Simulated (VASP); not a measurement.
# CdTe in VASP: further runs

Runs on CdTe. Level: PBE+D3(BJ). Tasks: single point.

All numbers are computed with VASP 6.6.1; they aren't measurements. Logs are shortened: lines on timing, memory, paths and dates and some standing lists are left out, and cuts for length are marked.

**1. The cell of the first run**

The cell holds a slab with vacuum, 2 atoms: a = 4.599 Å, b = 4.599 Å, c = 28.000 Å, α = 90.00°, β = 90.00°, γ = 120.00°.

**2. Single point, PBE+D3(BJ)**

Contents of INCAR:

```
SYSTEM = CdTe
PREC = Accurate ; ENCUT = 400
EDIFF = 1E-6 ; ISMEAR = 0
SIGMA = 0.02 ; LREAL = .False.
LASPH = .True. ; NELM = 120
ALGO = Normal ; ISIF = 2
LWAVE = .False. ; LCHARG = .False.
LDIPOL = .True. ; IDIPOL = 3
DIPOL = 0.5 0.5 0.500 ; GGA = PE
IVDW = 12 ; NBANDS = 16
GGA_COMPAT = .False. ; NELMDL = -8
```

Contents of KPOINTS:

```
regular mesh
0
Gamma
  9 9 1
  0 0 0
```

Contents of POSCAR:

```
CdTe
1.0
    4.5990000000      0.0000000000      0.0000000000
   -2.2995000000      3.9828508320      0.0000000000
    0.0000000000      0.0000000000     28.0000000000
Cd Te
1 1
Direct
    0.3333333333      0.6666666667      0.5127500000
    0.6666666667      0.3333333333      0.4872500000
```

Potentials or basis: VASP PAW PBE potentials, release 64 (Cd, Te).

The run is started by

```sh
> cat potpaw_PBE.64/Cd/POTCAR potpaw_PBE.64/Te/POTCAR > POTCAR
> mpirun -np 1 vasp_std > vasp.out
```

OUTCAR:

```text
SYSTEM = CdTe
   PREC = Accurate
   ENCUT = 400
   EDIFF = 1E-6
   ISMEAR = 0
   LREAL = .False.
   LASPH = .True.
   NELM = 120
   ISIF = 2
   GGA = PE
   IVDW = 12
   NELMDL = -8
 IVDW          = 12

 ion  position               nearest neighbor table
   1  0.333  0.667  0.513-   2 2.75   2 2.75   2 2.75
   2  0.667  0.333  0.487-   1 2.75   1 2.75   1 2.75

  LATTYP: Found a hexagonal cell.
 ALAT       =     4.5990000000
 C/A-ratio  =     6.0882800609

  Lattice vectors:

 A1 = (   4.5990000000,   0.0000000000,   0.0000000000)
 A2 = (  -2.2995000000,   3.9828508320,   0.0000000000)
 A3 = (   0.0000000000,   0.0000000000,  28.0000000000)

Analysis of symmetry for initial positions (statically):
=====================================================================
 Subroutine PRICEL returns:
 Original cell was already a primitive cell.

 Routine SETGRP: Setting up the symmetry group for a
 hexagonal supercell.

 Subroutine GETGRP returns: Found  6 space group operations
 (whereof  6 operations were pure point group operations)
 out of a pool of 24 trial point group operations.

The static configuration has the point symmetry C_3v.

Analysis of symmetry for dynamics (positions and initial velocities):
=====================================================================
 Subroutine PRICEL returns:
 Original cell was already a primitive cell.

 Routine SETGRP: Setting up the symmetry group for a
 hexagonal supercell.

 Subroutine GETGRP returns: Found  6 space group operations
 (whereof  6 operations were pure point group operations)
 out of a pool of 24 trial point group operations.

The dynamic configuration has the point symmetry C_3v.

 Subroutine INISYM returns: Found  6 space group operations
 (whereof  6 operations are pure point group operations),
 and found     1 'primitive' translations

----------------------------------------------------------------------------------------

                                     Primitive cell

  volume of cell :     512.8797

  direct lattice vectors                    reciprocal lattice vectors
     4.599000000  0.000000000  0.000000000     0.217438574  0.125538219  0.000000000
    -2.299500000  3.982850832  0.000000000     0.000000000  0.251076438  0.000000000
     0.000000000  0.000000000 28.000000000     0.000000000  0.000000000  0.035714286

  length of vectors
     4.599000000  4.599000000 28.000000000     0.251076438  0.251076438  0.035714286

  position of ions in fractional coordinates (direct lattice)
[... 74 lines left out ...]
   POTIM  = 0.5000    time-step for ionic-motion
   TEBEG  =    0.0;   TEEND  =   0.0 temperature during run
   PSTRESS=    0.0 pullay stress
   NELECT =      18.0000    total number of electrons
   NUPDOWN=      -1.0000    fix difference up-down
   EMIN   =  10.00;   EMAX   =-10.00  energy-range for DOS
   EFERMI =   0.00;   METHOD = LEGACY
   ISMEAR =     0;   SIGMA  =   0.02  broadening in eV -4-tet -1-fermi 0-gaus
   EFERMI_NEDOS =   21; number of points for ismear=-14 and -15
   IALGO  =     38    algorithm
   IMIX   =      4    mixing-type and parameters
     AMIX     =   0.40;   BMIX     =  1.00
     AMIX_MAG =   1.60;   BMIX_MAG =  1.00
  volume/ion in A,a.u.               =     256.44      1730.54
  Fermi-wavevector in a.u.,A,eV,Ry     =   0.535995  1.012883  3.908822  0.287290
  Thomas-Fermi vector in A             =   1.561112
   LORBIT       =      0    0 simple, 1 ext, 2 COOP (PROOUT), +10 PAW based schemes
   GGA     = PE    functional components
   LHFCALC =     F    Hartree Fock is set to
   AEXX    =    0.0000 exact exchange contribution
   IVDW    =    12    specifies the selected vdW correction
   LEPSILON=     F    determine dielectric tensor
   LRPA    =     F    only Hartree local field effects (RPA)
 non-spin polarized calculation
 Gauss-broadening in eV      SIGMA  =   0.02
  energy-cutoff  :      400.00
  volume of cell :      512.88
 maximum number of plane-waves:      9395
 NGX is ok and might be reduce to    30
   NGX = 15   NGY = 15   NGZ = 91

 dipolmoment           0.000000      0.000000      0.000001 electrons x Angstroem

 number of electron      17.9999999 magnetization

 dipolmoment           0.000000      0.000000     -0.103040 electrons x Angstroem

 Free energy of the ion-electron system (eV)
  ---------------------------------------------------
  ext. energy  EPLUGINS =         0.00000000
  ---------------------------------------------------
  free energy    TOTEN  =        -4.28108100 eV

  energy without entropy =       -4.28108100  energy(sigma->0) =       -4.28108100

 E-fermi :  -4.0502     XC(G=0):  -1.5671

 val. band max:       -4.1656501760   @ k =   0.0000   0.0000   0.0000
 cond. band min:      -2.6995542109   @ k =   0.0000   0.0000   0.0000
 fundamental gap:      1.4660959651
 Fermi energy:        -4.0502016469

 k-point     1 :       0.0000    0.0000    0.0000
  band No.  band energies     occupation
      1     -14.6783      2.00000
      2     -12.2783      2.00000
      3     -12.2783      2.00000
      4     -12.0285      2.00000
      5     -12.0285      2.00000
      6     -11.9187      2.00000
[... 205 lines left out ...]
      3     -12.1095      2.00000
      4     -12.0578      2.00000
      5     -12.0330      2.00000
      6     -11.4592      2.00000
[... 8 lines left out ...]
     15       3.1646      0.00000
     16       3.4959      0.00000

------------------------ aborting loop because EDIFF is reached ----------------------------------------

 vacuum level on the upper side and lower side of the slab       (xc-potential included)        -0.505         0.492

 Edisp (eV)   -0.31457

 E8    (eV) :    -0.1513

  FORCE on cell =-STRESS in cart. coord.  units (eV):
  Direction    XX          YY          ZZ          XY          YZ          ZX
  --------------------------------------------------------------------------------------
  -------------------------------------------------------------------------------------
  Total       0.36400     0.36400    -0.20858     0.00000     0.00000     0.00000
  in kB       1.13709     1.13709    -0.65157     0.00000     0.00000     0.00000
  external pressure =        0.54 kB  Pullay stress =        0.00 kB

 VOLUME and BASIS-vectors are now :
 -----------------------------------------------------------------------------
  energy-cutoff  :      400.00
  volume of cell :      512.88
      direct lattice vectors                 reciprocal lattice vectors
     4.599000000  0.000000000  0.000000000     0.217438574  0.125538219  0.000000000
    -2.299500000  3.982850832  0.000000000     0.000000000  0.251076438  0.000000000
     0.000000000  0.000000000 28.000000000     0.000000000  0.000000000  0.035714286

 POSITION                                       TOTAL-FORCE (eV/Angst)
 -----------------------------------------------------------------------------------
     -0.00000      2.65523     14.35700         0.000000      0.000000     -0.110369
      2.29950      1.32762     13.64300        -0.000000      0.000000      0.110369
 -----------------------------------------------------------------------------------
    total drift:                               -0.000000      0.000000     -0.000975

  FREE ENERGIE OF THE ION-ELECTRON SYSTEM (eV)
  ---------------------------------------------------
  free  energy   TOTEN  =        -4.5956509925 eV

  energy  without entropy=       -4.5956509925  energy(sigma->0) =       -4.59565099

 vacuum level on the upper side and lower side of the slab         0.439         1.457
```

OSZICAR:

```text
N       E                     dE             d eps       ncg     rms          rms(c)
DAV:   1     0.143396710953E+03    0.14340E+03   -0.42071E+03   384   0.591E+02
DAV:   2     0.848811795996E+01   -0.13491E+03   -0.12268E+03   568   0.146E+02
DAV:   3    -0.444098006957E+01   -0.12929E+02   -0.12877E+02   408   0.686E+01
[... 17 lines left out ...]
DAV:  21    -0.428106440157E+01   -0.14090E-04   -0.35135E-07   360   0.208E-03    0.197E-03
DAV:  22    -0.428107356585E+01   -0.91643E-05   -0.28834E-07   368   0.143E-03    0.281E-04
DAV:  23    -0.428107715354E+01   -0.35877E-05   -0.89622E-08   344   0.799E-04    0.613E-04
DAV:  24    -0.428108024868E+01   -0.30951E-05   -0.85249E-08   320   0.751E-04    0.195E-04
DAV:  25    -0.428108099708E+01   -0.74840E-06   -0.10653E-08   392   0.296E-04
   1 F= -.45956510E+01 E0= -.45956510E+01  d E =-.941683E-18
```

stdout:

```text
POSCAR found type information on POSCAR CdTe
 POSCAR found :  2 types and       2 ions
 scaLAPACK will be used
 LDA part: xc-table for (Slater+PW92), standard interpolation
 POSCAR, INCAR and KPOINTS ok, starting setup
 FFT: planning ... GRIDC
 FFT: planning ... GRID_SOFT
 FFT: planning ... GRID
 WAVECAR not read
 entering main loop
```

Wall time 2 min (1 thread of Intel Xeon 8481C, shared host); peak memory 0.43 GiB.

What came out:

| Property | Result |
| --- | --- |
| Free energy | -4.5957 eV |
| Largest force | 0.110 eV/Å |
| Band gap on the k mesh | 1.47 eV |
| Dispersion energy per atom | -0.157 eV |

Forces in eV/Å, atoms in the order of the input:
```
Cd   0.000  0.000 -0.110
Te   0.000  0.000  0.110
```

Caveat: spin-orbit coupling is left out, which moves the levels of the heavy elements.

[end of part 1 of 2]
